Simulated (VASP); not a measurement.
Set up this calculation in VASP 6.6.1, as the native input.

```
Task                   : single point
Functional             : PBEsol
Potentials or basis    : VASP PAW PBE potentials, release 64 (Pb_d, H)
Cutoff                 : 520 eV
k mesh                 : 12 × 12 × 1
Occupations            : fermi-dirac, width 0.05 eV
Spin                   : no spin polarisation
Dipole correction      : yes
Further INCAR settings : ALGO = Normal; EDIFF = 1e-06; NBANDS = 23
```

The structure of HPb (chair sheet) lies in POSCAR:

```
HPb
1.0
    4.6662284575      0.0000000000      0.0000000000
   -2.3331142288      4.0410723841      0.0000000000
    0.0000000000      0.0000000000     20.4218000000
Pb H
2 2
Direct
    0.3333333333      0.6666666667      0.4799438513
    0.6666666667      0.3333333333      0.5200561487
    0.3333333333      0.6666666667      0.3917391839
    0.6666666667      0.3333333333      0.6082608161
```

This cell differs from its parent crystal: plane stretched by 0.95.

One way to write it, as run:

INCAR

```
SYSTEM = HPb
ALGO     = Normal         ! electronic algorithm
DIPOL    = 0.5 0.5 0.500
EDIFF    = 1E-6           ! SCF threshold, eV
ENCUT    = 520            ! plane-wave cutoff, eV
GGA      = PS             ! functional
IDIPOL   = 3            
ISIF     = 2              ! what is computed and relaxed
ISMEAR   = -1             ! smearing method
LASPH    = .True.         ! aspherical terms in the spheres
LCHARG   = .False.        ! write CHGCAR
LDIPOL   = .True.       
LREAL    = .False.        ! projectors in reciprocal space
LWAVE    = .False.        ! write WAVECAR
NBANDS   = 23             ! bands
NELM     = 100            ! most SCF steps
PREC     = Accurate       ! precision mode
SIGMA    = 0.05           ! smearing width, eV
```

KPOINTS

```
k-points
0
Gamma
  12 12 1
  0 0 0
```

Potentials or basis: VASP PAW PBE potentials, release 64 (Pb_d, H).

Command:

```sh
$ cat potpaw_PBE.64/Pb_d/POTCAR potpaw_PBE.64/H/POTCAR > POTCAR
$ mpirun -np 1 vasp_std > vasp.out
```

It gave:

```yaml
Largest_force: 0.612 eV/Å
Band_gap_on_the_k_mesh: zero (filled and empty bands touch)
```

Caveat: the cell differs from its parent crystal (plane stretched by 0.95); the PAW data sets were made with another functional, which shifts forces and pressure a little; spin-orbit coupling is left out, which moves the levels of the heavy elements.

It took 5.5 min on 1 thread of Intel Xeon 6975P-C, on a shared host, peak memory 0.54 GiB.
